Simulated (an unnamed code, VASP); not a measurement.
## Two plane-wave programs on WS2

```
CELL_PARAMETERS angstrom
1.57900 0.91164 6.16333
-1.57900 0.91164 6.16333
0.00000 -1.82327 6.16333
ATOMIC_POSITIONS crystal
W 0.00000 0.00000 0.00000
S 0.75030 0.75030 0.75030
S 0.58100 0.58100 0.58100
```

Alike in both runs: task electric field gradients; functional PBEsol; k mesh 15 × 15 × 15; occupations fermi-dirac, width 0.03 eV; no spin polarisation.

```csv
,VASP,unnamed code
version,VASP 6.6.1,unnamed code
potentials or method,"VASP PAW PBE potentials, release 64 (W_sv, S)","PAW with the unnamed code's default frozen-core files, scalar-relativistic"
plane-wave cutoff (eV),520,420
valence electrons in the cell,26,26
```

|  | VASP | unnamed code | unnamed code less VASP |
| --- | --- | --- | --- |
| pressure (GPa) | -0.5 | -0.6 | -0.12 |
| traceless stress, the component that is largest in VASP (GPa) | 0.72 | 0.69 | -0.026 |
| rms of the force components (eV/Å) | 0.247 | 0.247 | +0.0003 |
| size of Vzz on the site where it differs most (V/Å²) | 154.2 | 173.1 | +18.89 |

VASP's potentials were made for PBE, not for PBEsol. Atom by atom the forces differ by 0.010 eV/Å (rms over components). With one functional, cell and mesh, what is left measures potentials, basis and numerics.

Neither program's run includes spin-orbit coupling.

Cost of the runs:

- unnamed code: 69 s of wall time on 1 thread of an Arm Neoverse V2, started by `dft run input.yaml --threads 1 --pin off --max-ram 4096MiB --backend cpu --events-out ev --progress --plain --runs-dir out`.

Each run was timed once on a shared host, so it is rough. A time includes anything else that the run computed. The unnamed code was a development build. These times show the scale of the cost.
